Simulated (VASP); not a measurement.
# Sc (Fm-3m) in VASP: single point with r2SCAN

Aim: the single point of Sc with r2SCAN.

Everything below comes from runs of VASP 6.6.1. Logs are shortened: lines on timing, memory, paths and dates and some standing lists are left out, and cuts for length are marked.

## 1. The cell of the first run

It takes space group Fm-3m (No. 225, cubic). The conventional cell has a = 4.456 Å, b = 4.456 Å, c = 4.456 Å, α = 90.00°, β = 90.00°, γ = 90.00°. Within 4.1 Å of Sc (site symmetry m-3m) lie 12 Sc at 3.15 Å.

This isn't the form of Sc at room conditions, which is hcp.

## 2. Single point, r2SCAN (strained)

POSCAR

```
Sc
1.0
    0.0000000000      2.2279508300      2.2279508300
    2.2279508300      0.0000000000      2.2279508300
    2.2279508300      2.2279508300      0.0000000000
Sc
1
Direct
    0.0000000000      0.0000000000      0.0000000000
```

INCAR.step1

```
SYSTEM = Sc
  PREC = Accurate
  ENCUT = 550
  ISMEAR = 0
  SIGMA = 0.1
  LREAL = .FALSE.
  LASPH = .TRUE.
  NELM = 120
  NBANDS = 12
  GGA = PE
  ALGO = Normal
  EDIFF = 1E-5
  LWAVE = .TRUE.
  LCHARG = .FALSE.
  GGA_COMPAT = .FALSE.
```

INCAR.step2

```
SYSTEM = Sc
  PREC = Accurate
  ENCUT = 550
  EDIFF = 1E-6
  ISMEAR = 0
  SIGMA = 0.1
  LREAL = .FALSE.
  LASPH = .TRUE.
  NELM = 120
  ALGO = Normal
  ISIF = 2
  LWAVE = .FALSE.
  LCHARG = .TRUE.
  METAGGA = R2SCAN
  LMIXTAU = .TRUE.
  LELF = .TRUE.
  LVHAR = .TRUE.
  NBANDS = 12
  ISTART = 1
  GGA_COMPAT = .FALSE.
```

KPOINTS

```
Automatic mesh
0
G
  16 16 16
  0 0 0
```

Potentials or basis: VASP PAW PBE potentials, release 64 (Sc_sv).

The run is started by

```sh
cat potpaw_PBE.64/Sc_sv/POTCAR > POTCAR
cp INCAR.step1 INCAR
mpirun -np 1 vasp_std > vasp.out
cp INCAR.step2 INCAR
mpirun -np 1 vasp_std > vasp.out
```

OUTCAR:

```text
SYSTEM = Sc
   PREC = Accurate
   ENCUT = 550
   EDIFF = 1E-6
   ISMEAR = 0
   LREAL = .FALSE.
   LASPH = .TRUE.
   NELM = 120
   ISIF = 2
   METAGGA = R2SCAN
   ISTART = 1

 ion  position               nearest neighbor table
   1  0.000  0.000  0.000-

  LATTYP: Found a face centered cubic cell.
 ALAT       =     4.4559016600

  Lattice vectors:

 A1 = (   0.0000000000,   2.2279508300,   2.2279508300)
 A2 = (   2.2279508300,   0.0000000000,   2.2279508300)
 A3 = (   2.2279508300,   2.2279508300,   0.0000000000)

Analysis of symmetry for initial positions (statically):
=====================================================================
 Subroutine PRICEL returns:
 Original cell was already a primitive cell.

 Routine SETGRP: Setting up the symmetry group for a
 face centered cubic supercell.

 Subroutine GETGRP returns: Found 48 space group operations
 (whereof 48 operations were pure point group operations)
 out of a pool of 48 trial point group operations.

The static configuration has the point symmetry O_h .

Analysis of symmetry for dynamics (positions and initial velocities):
=====================================================================
 Subroutine PRICEL returns:
 Original cell was already a primitive cell.

 Routine SETGRP: Setting up the symmetry group for a
 face centered cubic supercell.

 Subroutine GETGRP returns: Found 48 space group operations
 (whereof 48 operations were pure point group operations)
 out of a pool of 48 trial point group operations.

The dynamic configuration has the point symmetry O_h .

 Subroutine INISYM returns: Found 48 space group operations
 (whereof 48 operations are pure point group operations),
 and found     1 'primitive' translations

----------------------------------------------------------------------------------------

                                     Primitive cell

  volume of cell :      22.1180

  direct lattice vectors                    reciprocal lattice vectors
     0.000000000  2.227950830  2.227950830    -0.224421470  0.224421470  0.224421470
     2.227950830  0.000000000  2.227950830     0.224421470 -0.224421470  0.224421470
     2.227950830  2.227950830  0.000000000     0.224421470  0.224421470 -0.224421470

  length of vectors
     3.150798280  3.150798280  3.150798280     0.388709388  0.388709388  0.388709388

  position of ions in fractional coordinates (direct lattice)
     0.000000000  0.000000000  0.000000000

  ion indices of the primitive-cell ions
   primitive index   ion index
                 1           1

----------------------------------------------------------------------------------------

 KPOINTS: Automatic mesh

Automatic generation of k-mesh.
 Grid dimensions read from file:
 generate k-points for:   16   16   16

 Generating k-lattice:

  Cartesian coordinates                     Fractional coordinates (reciprocal lattice)
    -0.014026342  0.014026342  0.014026342     0.062500000  0.000000000  0.000000000
     0.014026342 -0.014026342  0.014026342     0.000000000  0.062500000  0.000000000
     0.014026342  0.014026342 -0.014026342     0.000000000  0.000000000  0.062500000

  Length of vectors
     0.024294337  0.024294337  0.024294337

  Shift w.r.t. Gamma in fractional coordinates (k-lattice)
     0.000000000  0.000000000  0.000000000

 Subroutine IBZKPT returns following result:
 ===========================================

 Found    145 irreducible k-points:

 Following reciprocal coordinates:
            Coordinates               Weight
  0.000000  0.000000  0.000000      1.000000
  0.062500  0.000000  0.000000      8.000000
  0.125000  0.000000  0.000000      8.000000
  0.187500  0.000000  0.000000      8.000000
  0.250000  0.000000  0.000000      8.000000
  0.312500  0.000000  0.000000      8.000000
[... 16 lines left out ...]
 -0.125000  0.062500  0.000000     24.000000
 -0.062500  0.062500  0.000000     12.000000
 [... further k-points ...]
   k-points           NKPTS =    145   k-points in BZ     NKDIM =    145   number of bands    NBANDS=     12
   number of dos      NEDOS =    301   number of ions     NIONS =      1
   total plane-waves  NPLWV =  13824
   dimension x,y,z NGX =    24 NGY =   24 NGZ =   24
   dimension x,y,z NGXF=    48 NGYF=   48 NGZF=   48
   ions per type =               1
   NGX,Y,Z   is equivalent  to a cutoff of  12.66, 12.66, 12.66 a.u.
   NGXF,Y,Z  is equivalent  to a cutoff of  25.33, 25.33, 25.33 a.u.
 SYSTEM =  Sc
   PREC   = accura    normal or accurate (medium, high low for compatibility)
   ISTART =      1    job   : 0-new  1-cont  2-samecut
   ICHARG =      0    charge: 1-file 2-atom 10-const
   ISPIN  =      1    spin polarized calculation?
   LNONCOLLINEAR =      F non collinear calculations
   LSORBIT =      F    spin-orbit coupling
   LASPH  =      T    aspherical Exc in radial PAW
   ENCUT  =  550.0 eV  40.42 Ry    6.36 a.u.   6.03  6.03  6.03*2*pi/ulx,y,z
   NELM   =    120;   NELMIN=  2; NELMDL=  0     # of ELM steps
   EDIFF  = 0.1E-05   stopping-criterion for ELM
   LREAL  =      F    real-space projection
   EDIFFG = 0.1E-04   stopping-criterion for IOM
   NSW    =      0    number of steps for IOM
   IBRION =     -1    ionic relax: 0-MD 1-quasi-New 2-CG
   NFREE  =      0    steps in history (QN), initial steepest desc. (CG)
   ISIF   =      2    stress and relaxation
   ISYM   =      2    0-nonsym 1-usesym 2-fastsym
   POTIM  = 0.5000    time-step for ionic-motion
   TEBEG  =    0.0;   TEEND  =   0.0 temperature during run
   PSTRESS=    0.0 pullay stress
   NELECT =      11.0000    total number of electrons
   NUPDOWN=      -1.0000    fix difference up-down
   EMIN   =  10.00;   EMAX   =-10.00  energy-range for DOS
   EFERMI =   0.00;   METHOD = LEGACY
   ISMEAR =     0;   SIGMA  =   0.10  broadening in eV -4-tet -1-fermi 0-gaus
   EFERMI_NEDOS =   21; number of points for ismear=-14 and -15
   IALGO  =     38    algorithm
   IMIX   =      4    mixing-type and parameters
     AMIX     =   0.40;   BMIX     =  1.00
     AMIX_MAG =   1.60;   BMIX_MAG =  1.00
  volume/ion in A,a.u.               =      22.12       149.26
  Fermi-wavevector in a.u.,A,eV,Ry     =   1.297050  2.451070 22.889615  1.682339
  Thomas-Fermi vector in A             =   2.428467
   LORBIT       =      0    0 simple, 1 ext, 2 COOP (PROOUT), +10 PAW based schemes
   METAGGA = R2SCAN    functional components
   LHFCALC =     F    Hartree Fock is set to
   AEXX    =    0.0000 exact exchange contribution
   IVDW    =     0    specifies the selected vdW correction
   LEPSILON=     F    determine dielectric tensor
   LRPA    =     F    only Hartree local field effects (RPA)
 non-spin polarized calculation
 Gauss-broadening in eV      SIGMA  =   0.10
  energy-cutoff  :      550.00
  volume of cell :       22.12
 maximum number of plane-waves:       660
   NGX = 13   NGY = 13   NGZ = 13

 number of electron      11.0000004 magnetization

 Free energy of the ion-electron system (eV)
  ---------------------------------------------------
  ext. energy  EPLUGINS =         0.00000000
  ---------------------------------------------------
  free energy    TOTEN  =       -11.22978515 eV

  energy without entropy =      -11.22109394  energy(sigma->0) =      -11.22543955

 E-fermi :   4.4647     XC(G=0): -11.0866

 val. band max:        4.4641535854   @ k =  -0.3125   0.4375   0.1875
 cond. band min:       4.4671602959   @ k =   0.5000   0.1250   0.0000
 fundamental gap:      0.0030067105
 Fermi energy:         4.4647174578

 k-point     1 :       0.0000    0.0000    0.0000
  band No.  band energies     occupation
      1     -46.7795      2.00000
      2     -24.1404      2.00000
      3     -24.1404      2.00000
      4     -24.1404      2.00000
      5      -1.3058      2.00000
      6       6.4172      0.00000
      7       6.4172      0.00000
      8       6.4172      0.00000
      9       8.0993      0.00000
     10       8.0993      0.00000
     11      18.0161      0.00000
     12      22.1961      0.00000

 k-point     2 :       0.0625    0.0000    0.0000
  band No.  band energies     occupation
      1     -46.7758      2.00000
      2     -24.1639      2.00000
      3     -24.1432      2.00000
      4     -24.1432      2.00000
      5      -1.1906      2.00000
      6       6.3214      0.00000
      7       6.4612      0.00000
      8       6.4612      0.00000
      9       8.0649      0.00000
     10       8.0649      0.00000
     11      18.1468      0.00000
     12      21.2740      0.00000

 k-point     3 :       0.1250    0.0000    0.0000
  band No.  band energies     occupation
      1     -46.7652      2.00000
      2     -24.2306      2.00000
      3     -24.1513      2.00000
      4     -24.1513      2.00000
      5      -0.8537      2.00000
      6       6.0636      0.00000
      7       6.5702      0.00000
      8       6.5702      0.00000
      9       7.9925      0.00000
     10       7.9925      0.00000
     11      18.3963      0.00000
     12      19.7636      0.00000
[... 286 lines left out ...]
 k-point    23 :      -0.1250    0.0625    0.0000
  band No.  band energies     occupation
      1     -46.7574      2.00000
      2     -24.2701      2.00000
      3     -24.1727      2.00000
      4     -24.1506      2.00000
      5      -0.5995      2.00000
      6       5.8852      0.00000
      7       6.6183      0.00000
      8       6.6665      0.00000
      9       7.7774      0.00000
     10       8.1314      0.00000
     11      18.4695      0.00000
     12      19.2298      0.00000

 k-point    24 :      -0.0625    0.0625    0.0000
  band No.  band energies     occupation
      1     -46.7698      2.00000
      2     -24.1970      2.00000
      3     -24.1564      2.00000
      4     -24.1440      2.00000
      5      -1.0016      2.00000
      6       6.1682      0.00000
      7       6.5306      0.00000
      8       6.5324      0.00000
      9       7.9284      0.00000
     10       8.1018      0.00000
     11      18.3315      0.00000
     12      20.4614      0.00000

 [... further k-points ...]

------------------------ aborting loop because EDIFF is reached ----------------------------------------

  FORCE on cell =-STRESS in cart. coord.  units (eV):
  Direction    XX          YY          ZZ          XY          YZ          ZX
  --------------------------------------------------------------------------------------
  -------------------------------------------------------------------------------------
  Total        1.1156804      1.1156804      1.1156804     -0.0000000     -0.0000000      0.0000000
  in kB       80.8171627     80.8171627     80.8171627     -0.0000000     -0.0000000      0.0000000
  external PRESSURE =      80.8171627 kB  Pullay stress =       0.0000000 kB

 VOLUME and BASIS-vectors are now :
 -----------------------------------------------------------------------------
  energy-cutoff  :      550.00
  volume of cell :       22.12
      direct lattice vectors                 reciprocal lattice vectors
     0.000000000  2.227950830  2.227950830    -0.224421470  0.224421470  0.224421470
     2.227950830  0.000000000  2.227950830     0.224421470 -0.224421470  0.224421470
     2.227950830  2.227950830  0.000000000     0.224421470  0.224421470 -0.224421470

 POSITION                                       TOTAL-FORCE (eV/Angst)
 -----------------------------------------------------------------------------------
      0.00000      0.00000      0.00000         0.000000     -0.000000      0.000000
 -----------------------------------------------------------------------------------
    total drift:                                0.000000      0.000000     -0.000000

  FREE ENERGIE OF THE ION-ELECTRON SYSTEM (eV)
  ---------------------------------------------------
  free  energy   TOTEN  =       -11.2297851509 eV

  energy  without entropy=      -11.2210939420  energy(sigma->0) =      -11.22543955
```

It took 2.5 min on 1 thread of AMD EPYC 7R43 (Zen 3), shared host; peak memory 0.13 GiB.

What came out:

```yaml
Free_energy: -11.2298 eV
Pressure: 8.1 GPa
Band_gap_on_the_k_mesh: zero (an odd number of electrons rules out a gap without spin polarisation)
```

Caveat: the cell differs from its parent crystal (strained); the cell stands under pressure; the PAW data sets were made with another functional, which shifts forces and pressure a little.
